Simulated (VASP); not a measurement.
# AlAs (F-43m) in VASP: a series of runs

Runs on AlAs. Level: PBE. Tasks: single point, relaxation of cell and atoms.

All numbers are computed with VASP 6.6.1; they aren't measurements. Logs are shortened: lines on timing, memory, paths and dates and some standing lists are left out, and cuts for length are marked.

## 1. The cell of the first run

It takes space group F-43m (No. 216, cubic). Conventional cell: a = 5.727 Å, b = 5.727 Å, c = 5.727 Å, α = 90.00°, β = 90.00°, γ = 90.00°. Al (site symmetry -43m) has 4 As at 2.48 Å within 3.3 Å. Within 3.3 Å of As (site symmetry -43m) lie 4 Al at 2.48 Å.

## 2. Single point, PBE

File INCAR:

```
SYSTEM = AlAs
PREC = Accurate ; ENCUT = 500
EDIFF = 1E-6 ; ISMEAR = 0
SIGMA = 0.02 ; LREAL = .False.
LASPH = .True. ; NELM = 120
ALGO = Normal ; ISIF = 2
LWAVE = .False. ; LCHARG = .False.
GGA = PE ; NBANDS = 11
GGA_COMPAT = .False.
```

File KPOINTS:

```
regular mesh
0
Gamma
  8 8 8
  0 0 0
```

File POSCAR:

```
AlAs
1.0
    0.0000000000      2.8636840532      2.8636840532
    2.8636840532      0.0000000000      2.8636840532
    2.8636840532      2.8636840532      0.0000000000
Al As
1 1
Direct
    0.0000000000      0.0000000000      0.0000000000
    0.7500000000      0.7500000000      0.7500000000
```

Potentials or basis: VASP PAW PBE potentials, release 64 (Al, As).

On the command line:

```bash
$ cat potpaw_PBE.64/Al/POTCAR potpaw_PBE.64/As/POTCAR > POTCAR
$ mpirun -np 1 vasp_std > vasp.out
```

OUTCAR:

```text
SYSTEM = AlAs
   PREC = Accurate
   ENCUT = 500
   EDIFF = 1E-6
   ISMEAR = 0
   LREAL = .False.
   LASPH = .True.
   NELM = 120
   ISIF = 2
   GGA = PE

 ion  position               nearest neighbor table
   1  0.000  0.000  0.000-   2 2.48   2 2.48   2 2.48   2 2.48
   2  0.750  0.750  0.750-   1 2.48   1 2.48   1 2.48   1 2.48

  LATTYP: Found a face centered cubic cell.
 ALAT       =     5.7273681064

  Lattice vectors:

 A1 = (   0.0000000000,   2.8636840532,   2.8636840532)
 A2 = (   2.8636840532,   0.0000000000,   2.8636840532)
 A3 = (   2.8636840532,   2.8636840532,   0.0000000000)

Analysis of symmetry for initial positions (statically):
=====================================================================
 Subroutine PRICEL returns:
 Original cell was already a primitive cell.

 Routine SETGRP: Setting up the symmetry group for a
 face centered cubic supercell.

 Subroutine GETGRP returns: Found 24 space group operations
 (whereof 24 operations were pure point group operations)
 out of a pool of 48 trial point group operations.

The static configuration has the point symmetry T_d .

Analysis of symmetry for dynamics (positions and initial velocities):
=====================================================================
 Subroutine PRICEL returns:
 Original cell was already a primitive cell.

 Routine SETGRP: Setting up the symmetry group for a
 face centered cubic supercell.

 Subroutine GETGRP returns: Found 24 space group operations
 (whereof 24 operations were pure point group operations)
 out of a pool of 48 trial point group operations.

The dynamic configuration has the point symmetry T_d .

 Subroutine INISYM returns: Found 24 space group operations
 (whereof 24 operations are pure point group operations),
 and found     1 'primitive' translations

----------------------------------------------------------------------------------------

                                     Primitive cell

  volume of cell :      46.9683

  direct lattice vectors                    reciprocal lattice vectors
     0.000000000  2.863684053  2.863684053    -0.174600267  0.174600267  0.174600267
     2.863684053  0.000000000  2.863684053     0.174600267 -0.174600267  0.174600267
     2.863684053  2.863684053  0.000000000     0.174600267  0.174600267 -0.174600267

  length of vectors
     4.049860826  4.049860826  4.049860826     0.302416533  0.302416533  0.302416533

  position of ions in fractional coordinates (direct lattice)
     0.000000000  0.000000000  0.000000000
     0.750000000  0.750000000  0.750000000

  ion indices of the primitive-cell ions
   primitive index   ion index
                 1           1
                 2           2

----------------------------------------------------------------------------------------

 KPOINTS: regular mesh

Automatic generation of k-mesh.
 Grid dimensions read from file:
 generate k-points for:    8    8    8

 Generating k-lattice:

  Cartesian coordinates                     Fractional coordinates (reciprocal lattice)
    -0.021825033  0.021825033  0.021825033     0.125000000  0.000000000  0.000000000
     0.021825033 -0.021825033  0.021825033     0.000000000  0.125000000  0.000000000
     0.021825033  0.021825033 -0.021825033     0.000000000  0.000000000  0.125000000

  Length of vectors
     0.037802067  0.037802067  0.037802067

  Shift w.r.t. Gamma in fractional coordinates (k-lattice)
     0.000000000  0.000000000  0.000000000

 Subroutine IBZKPT returns following result:
 ===========================================

 Found     29 irreducible k-points:

 Following reciprocal coordinates:
            Coordinates               Weight
  0.000000  0.000000  0.000000      1.000000
  0.125000  0.000000  0.000000      8.000000
  0.250000  0.000000  0.000000      8.000000
  0.375000  0.000000  0.000000      8.000000
  0.500000  0.000000  0.000000      4.000000
  0.125000  0.125000  0.000000      6.000000
[... 16 lines left out ...]
  0.500000  0.250000  0.125000     48.000000
 -0.375000  0.250000  0.125000     24.000000
 [... further k-points ...]
   k-points           NKPTS =     29   k-points in BZ     NKDIM =     29   number of bands    NBANDS=     11
   number of dos      NEDOS =    301   number of ions     NIONS =      2
   total plane-waves  NPLWV =  27000
   dimension x,y,z NGX =    30 NGY =   30 NGZ =   30
   dimension x,y,z NGXF=    60 NGYF=   60 NGZF=   60
   ions per type =               1   1
   NGX,Y,Z   is equivalent  to a cutoff of  12.31, 12.31, 12.31 a.u.
   NGXF,Y,Z  is equivalent  to a cutoff of  24.63, 24.63, 24.63 a.u.
 SYSTEM =  AlAs
   PREC   = accura    normal or accurate (medium, high low for compatibility)
   ISTART =      0    job   : 0-new  1-cont  2-samecut
   ICHARG =      2    charge: 1-file 2-atom 10-const
   ISPIN  =      1    spin polarized calculation?
   LNONCOLLINEAR =      F non collinear calculations
   LSORBIT =      F    spin-orbit coupling
   LASPH  =      T    aspherical Exc in radial PAW
   ENCUT  =  500.0 eV  36.75 Ry    6.06 a.u.   7.38  7.38  7.38*2*pi/ulx,y,z
   NELM   =    120;   NELMIN=  2; NELMDL= -5     # of ELM steps
   EDIFF  = 0.1E-05   stopping-criterion for ELM
   LREAL  =      F    real-space projection
   EDIFFG = 0.1E-04   stopping-criterion for IOM
   NSW    =      0    number of steps for IOM
   IBRION =     -1    ionic relax: 0-MD 1-quasi-New 2-CG
   NFREE  =      0    steps in history (QN), initial steepest desc. (CG)
   ISIF   =      2    stress and relaxation
   ISYM   =      2    0-nonsym 1-usesym 2-fastsym
   POTIM  = 0.5000    time-step for ionic-motion
   TEBEG  =    0.0;   TEEND  =   0.0 temperature during run
   PSTRESS=    0.0 pullay stress
   NELECT =       8.0000    total number of electrons
   NUPDOWN=      -1.0000    fix difference up-down
   EMIN   =  10.00;   EMAX   =-10.00  energy-range for DOS
   EFERMI =   0.00;   METHOD = LEGACY
   ISMEAR =     0;   SIGMA  =   0.02  broadening in eV -4-tet -1-fermi 0-gaus
   EFERMI_NEDOS =   21; number of points for ismear=-14 and -15
   IALGO  =     38    algorithm
   IMIX   =      4    mixing-type and parameters
     AMIX     =   0.40;   BMIX     =  1.00
     AMIX_MAG =   1.60;   BMIX_MAG =  1.00
  volume/ion in A,a.u.               =      23.48       158.48
  Fermi-wavevector in a.u.,A,eV,Ry     =   0.907479  1.714886 11.204635  0.823517
  Thomas-Fermi vector in A             =   2.031291
   LORBIT       =      0    0 simple, 1 ext, 2 COOP (PROOUT), +10 PAW based schemes
   GGA     = PE    functional components
   LHFCALC =     F    Hartree Fock is set to
   AEXX    =    0.0000 exact exchange contribution
   IVDW    =     0    specifies the selected vdW correction
   LEPSILON=     F    determine dielectric tensor
   LRPA    =     F    only Hartree local field effects (RPA)
 non-spin polarized calculation
 Gauss-broadening in eV      SIGMA  =   0.02
  energy-cutoff  :      500.00
  volume of cell :       46.97
 maximum number of plane-waves:      1243
 NGX is ok and might be reduce to    30
   NGX = 15   NGY = 15   NGZ = 15

 number of electron       7.9999999 magnetization

 Free energy of the ion-electron system (eV)
  ---------------------------------------------------
  ext. energy  EPLUGINS =         0.00000000
  ---------------------------------------------------
  free energy    TOTEN  =        -9.38796796 eV

  energy without entropy =       -9.38796796  energy(sigma->0) =       -9.38796796

 E-fermi :   3.6770     XC(G=0):  -8.9056

 val. band max:        3.5961720308   @ k =   0.0000   0.0000   0.0000
 cond. band min:       5.0901109449   @ k =   0.5000   0.5000   0.0000
 fundamental gap:      1.4939389141
 Fermi energy:         3.6770294409

 k-point     1 :       0.0000    0.0000    0.0000
  band No.  band energies     occupation
      1      -8.0760      2.00000
      2       3.5962      2.00000
      3       3.5962      2.00000
      4       3.5962      2.00000
      5       5.3809      0.00000
      6       7.8235      0.00000
      7       7.8235      0.00000
      8       7.8235      0.00000
      9      12.2803      0.00000
     10      12.5389      0.00000
     11      12.5389      0.00000

 k-point     2 :       0.1250    0.0000    0.0000
  band No.  band energies     occupation
      1      -7.9299      2.00000
      2       2.1717      2.00000
      3       3.4406      2.00000
      4       3.4406      2.00000
      5       6.1799      0.00000
      6       8.0966      0.00000
      7       8.0966      0.00000
      8       8.1814      0.00000
      9      11.9567      0.00000
     10      11.9567      0.00000
     11      13.0002      0.00000

 k-point     3 :       0.2500    0.0000    0.0000
  band No.  band energies     occupation
      1      -7.5261      2.00000
      2       0.2715      2.00000
      3       3.1324      2.00000
      4       3.1324      2.00000
      5       6.0650      0.00000
      6       8.4416      0.00000
      7       8.4416      0.00000
      8       9.8447      0.00000
      9      11.8468      0.00000
     10      11.8468      0.00000
     11      12.8878      0.00000

 k-point     4 :       0.3750    0.0000    0.0000
  band No.  band energies     occupation
      1      -7.0083      2.00000
      2      -1.2174      2.00000
      3       2.8853      2.00000
      4       2.8853      2.00000
      5       5.7360      0.00000
      6       8.3549      0.00000
      7       8.3549      0.00000
      8      11.1900      0.00000
      9      13.0902      0.00000
     10      13.0902      0.00000
     11      13.1146      0.00000
[... 239 lines left out ...]
 k-point    22 :       0.3750    0.2500    0.1250
  band No.  band energies     occupation
      1      -7.1891      2.00000
      2      -0.1151      2.00000
      3       1.7159      2.00000
      4       2.6524      2.00000
      5       7.1511      0.00000
      6       7.6994      0.00000
      7       8.8691      0.00000
      8       9.9937      0.00000
      9      11.6351      0.00000
     10      13.8736      0.00000
     11      15.3813      0.00000

 k-point    23 :       0.5000    0.2500    0.1250
  band No.  band energies     occupation
      1      -6.7247      2.00000
      2      -1.0848      2.00000
      3       1.1445      2.00000
      4       2.2874      2.00000
      5       7.2036      0.00000
      6       7.9824      0.00000
      7       9.2855      0.00000
      8      10.3472      0.00000
      9      12.7670      0.00000
     10      13.9717      0.00000
     11      15.5907      0.00000

 k-point    24 :      -0.3750    0.2500    0.1250
  band No.  band energies     occupation
      1      -6.4874      2.00000
      2      -1.5386      2.00000
      3       0.9936      2.00000
      4       2.1126      2.00000
      5       7.1772      0.00000
      6       7.8073      0.00000
      7      10.1363      0.00000
      8      11.1001      0.00000
      9      11.8162      0.00000
     10      14.4605      0.00000
     11      15.6818      0.00000

 [... further k-points ...]

------------------------ aborting loop because EDIFF is reached ----------------------------------------

  FORCE on cell =-STRESS in cart. coord.  units (eV):
  Direction    XX          YY          ZZ          XY          YZ          ZX
  --------------------------------------------------------------------------------------
  -------------------------------------------------------------------------------------
  Total        0.0565735      0.0565735      0.0565735      0.0000000      0.0000000     -0.0000000
  in kB        1.9298252      1.9298252      1.9298252      0.0000000      0.0000000     -0.0000000
  external PRESSURE =       1.9298252 kB  Pullay stress =       0.0000000 kB

 VOLUME and BASIS-vectors are now :
 -----------------------------------------------------------------------------
  energy-cutoff  :      500.00
  volume of cell :       46.97
      direct lattice vectors                 reciprocal lattice vectors
     0.000000000  2.863684053  2.863684053    -0.174600267  0.174600267  0.174600267
     2.863684053  0.000000000  2.863684053     0.174600267 -0.174600267  0.174600267
     2.863684053  2.863684053  0.000000000     0.174600267  0.174600267 -0.174600267

 POSITION                                       TOTAL-FORCE (eV/Angst)
 -----------------------------------------------------------------------------------
      0.00000      0.00000      0.00000         0.000000      0.000000      0.000000
      4.29553      4.29553      4.29553        -0.000000     -0.000000     -0.000000
 -----------------------------------------------------------------------------------
    total drift:                                0.000000      0.000000      0.000000

  FREE ENERGIE OF THE ION-ELECTRON SYSTEM (eV)
  ---------------------------------------------------
  free  energy   TOTEN  =        -9.3879679563 eV

  energy  without entropy=       -9.3879679563  energy(sigma->0) =       -9.38796796
```

Run time: 15 s. Hardware: 1 thread of AMD EPYC 7R43 (Zen 3), shared host; peak memory 0.13 GiB.

Results:

- Free energy: -9.3880 eV
- Pressure: 0.2 GPa
- Band gap on the k mesh: 1.49 eV (least direct gap 1.78 eV)

A k mesh can miss the band edges. As with any semilocal functional, this PBE gap is likely too small.

## 3. Relaxation of cell and atoms, PBE

This run uses another cell than the first one, of 22.67 Å³/atom.

File INCAR:

```
PREC     = Accurate       # precision mode
ENCUT    = 500            # plane-wave cutoff, eV
EDIFF    = 1E-7           # SCF threshold, eV
ISMEAR   = 0              # smearing method
SIGMA    = 0.02           # smearing width, eV
LREAL    = F              # projectors in reciprocal space
LASPH    = T              # aspherical terms in the spheres
NELM     = 120            # most SCF steps
ALGO     = Normal         # electronic algorithm
ISIF     = 3              # what is computed and relaxed
LWAVE    = F              # write WAVECAR
LCHARG   = F              # write CHGCAR
GGA      = PE             # functional
IBRION   = 2              # ionic algorithm
NSW      = 100            # ionic steps
EDIFFG   = -0.005         # ionic threshold
GGA_COMPAT= F            
NELMIN   = 4
```

File KPOINTS:

```
Automatic mesh
0
Gamma
  8 8 8
```

File POSCAR:

```
AlAs
1.0
    0.0000000000      2.8304000000      2.8304000000
    2.8304000000      0.0000000000      2.8304000000
    2.8304000000      2.8304000000      0.0000000000
Al As
1 1
Direct
    0.0000000000      0.0000000000      0.0000000000
    0.7500000000      0.7500000000      0.7500000000
```

Potentials or basis: VASP PAW PBE potentials, release 64 (Al, As).

On the command line:

```bash
$ cat potpaw_PBE.64/Al/POTCAR potpaw_PBE.64/As/POTCAR > POTCAR
$ mpirun -np 1 vasp_std > vasp.out
```

OUTCAR:

```text
PREC = Accurate
   ENCUT = 500
   EDIFF = 1E-7
   ISMEAR = 0
   LREAL = F
   LASPH = T
   NELM = 120
   ISIF = 3
   GGA = PE
   IBRION = 2
   NSW = 100
   EDIFFG = -0.005
   NELMIN = 4

 ion  position               nearest neighbor table
   1  0.000  0.000  0.000-   2 2.45   2 2.45   2 2.45   2 2.45
   2  0.750  0.750  0.750-   1 2.45   1 2.45   1 2.45   1 2.45

  LATTYP: Found a face centered cubic cell.
 ALAT       =     5.6608000000

  Lattice vectors:

 A1 = (   0.0000000000,   2.8304000000,   2.8304000000)
 A2 = (   2.8304000000,   0.0000000000,   2.8304000000)
 A3 = (   2.8304000000,   2.8304000000,   0.0000000000)

Analysis of symmetry for initial positions (statically):
=====================================================================
 Subroutine PRICEL returns:
 Original cell was already a primitive cell.

 Routine SETGRP: Setting up the symmetry group for a
 face centered cubic supercell.

 Subroutine GETGRP returns: Found 24 space group operations
 (whereof 24 operations were pure point group operations)
 out of a pool of 48 trial point group operations.

The static configuration has the point symmetry T_d .

Analysis of symmetry for dynamics (positions and initial velocities):
=====================================================================
[... 145 lines left out ...]
  volume of cell :       45.35
 maximum number of plane-waves:      1174
 NGX is ok and might be reduce to    30
   NGX = 15   NGY = 15   NGZ = 15

--------------------------------------- Ionic step        1  -------------------------------------------

 number of electron       8.0000000 magnetization

 Free energy of the ion-electron system (eV)
  ---------------------------------------------------
  ext. energy  EPLUGINS =         0.00000000
  ---------------------------------------------------
  free energy    TOTEN  =        -9.37337508 eV

  energy without entropy =       -9.37337508  energy(sigma->0) =       -9.37337508

 E-fermi :   4.0305     XC(G=0):  -9.0416

 val. band max:        3.8895660084   @ k =   0.0000   0.0000   0.0000
 cond. band min:       5.3241600470   @ k =   0.5000   0.5000   0.0000
 fundamental gap:      1.4345940386
 Fermi energy:         4.0305273456

 k-point     1 :       0.0000    0.0000    0.0000
  band No.  band energies     occupation
      1      -7.9753      2.00000
      2       3.8896      2.00000
      3       3.8896      2.00000
      4       3.8896      2.00000
      5       5.9507      0.00000
      6       8.1766      0.00000
      7       8.1766      0.00000
      8       8.1766      0.00000
[... 324 lines left out ...]
--------------------------------------- Ionic step        3  -------------------------------------------

 number of electron       7.9999999 magnetization

 Free energy of the ion-electron system (eV)
  ---------------------------------------------------
  ext. energy  EPLUGINS =         0.00000000
  ---------------------------------------------------
  free energy    TOTEN  =        -9.38796359 eV

  energy without entropy =       -9.38796359  energy(sigma->0) =       -9.38796359

 E-fermi :   3.7258     XC(G=0):  -8.8950

 val. band max:        3.5738174318   @ k =   0.0000   0.0000   0.0000
 cond. band min:       5.0723291140   @ k =   0.5000   0.5000   0.0000
 fundamental gap:      1.4985116821
 Fermi energy:         3.7258054157

 k-point     1 :       0.0000    0.0000    0.0000
  band No.  band energies     occupation
      1      -8.0837      2.00000
      2       3.5738      2.00000
      3       3.5738      2.00000
      4       3.5738      2.00000
      5       5.3375      0.00000
      6       7.7966      0.00000
      7       7.7966      0.00000
      8       7.7966      0.00000
[... 282 lines left out ...]
  FREE ENERGIE OF THE ION-ELECTRON SYSTEM (eV)
  ---------------------------------------------------
  free  energy   TOTEN  =        -9.3879635854 eV

  energy  without entropy=       -9.3879635854  energy(sigma->0) =       -9.38796359

 reached required accuracy - stopping structural energy minimisation
```

OSZICAR:

```text
N       E                     dE             d eps       ncg     rms          rms(c)
DAV:   1     0.139537594398E+02    0.13954E+02   -0.31156E+03   464   0.738E+02
DAV:   2    -0.905876902158E+01   -0.23013E+02   -0.22575E+02   656   0.890E+01
DAV:   3    -0.959386516051E+01   -0.53510E+00   -0.53510E+00   592   0.183E+01
[... 25 lines left out ...]
DAV:   3    -0.938801859459E+01    0.76686E-03   -0.29060E-03   528   0.268E-01    0.553E-02
DAV:   4    -0.938796899682E+01    0.49598E-04   -0.11679E-04   496   0.665E-02    0.297E-02
DAV:   5    -0.938796326327E+01    0.57336E-05   -0.14300E-05   632   0.232E-02    0.164E-02
DAV:   6    -0.938796364456E+01   -0.38129E-06   -0.64340E-07   504   0.605E-03    0.179E-03
DAV:   7    -0.938796358536E+01    0.59200E-07   -0.14887E-07   408   0.190E-03
   3 F= -.93879636E+01 E0= -.93879636E+01  d E =-.145885E-01
```

Run time: 40 s. Hardware: 1 thread of AMD EPYC 7R43 (Zen 3), shared host; peak memory 0.13 GiB.

Results:

```yaml
Free_energy: -9.3880 eV
Relaxed_volume: 23.55 Å³/atom
Relaxed_cell: a = 4.054 Å, b = 4.054 Å, c = 4.054 Å, α = 60.00°, β = 60.00°, γ = 60.00°
Space_group_after_relaxing_to_0.1_Å: F-43m (No. 216)
Energy_gained_by_relaxing: 7.3 meV/atom
Ionic_steps: 3
Pressure_after_relaxing: 0.0 GPa
Band_gap_on_the_k_mesh: 1.50 eV (least direct gap 1.76 eV)
```

The path:
| step | energy change (eV) | largest force (eV/Å) | pressure (GPa) | volume (Å³) |
| --- | --- | --- | --- | --- |
| 1 | 0.0000 | 0.0000 | 2.77 | 45.35 |
| 2 | -0.0113 | 0.0000 | -1.18 | 47.97 |
| 3 | -0.0146 | 0.0000 | 0.01 | 47.10 |

Final structure:
```
Al As
1.0
     0.00000    2.86629    2.86629
     2.86629    0.00000    2.86629
     2.86629    2.86629    0.00000
Al As
1 1
Cartesian
  0.0000 0.0000 0.0000
  4.2994 4.2994 4.2994
```

A k mesh can miss the band edges. Zero-point motion and thermal expansion aren't in these numbers.

[end of part 1 of 2]
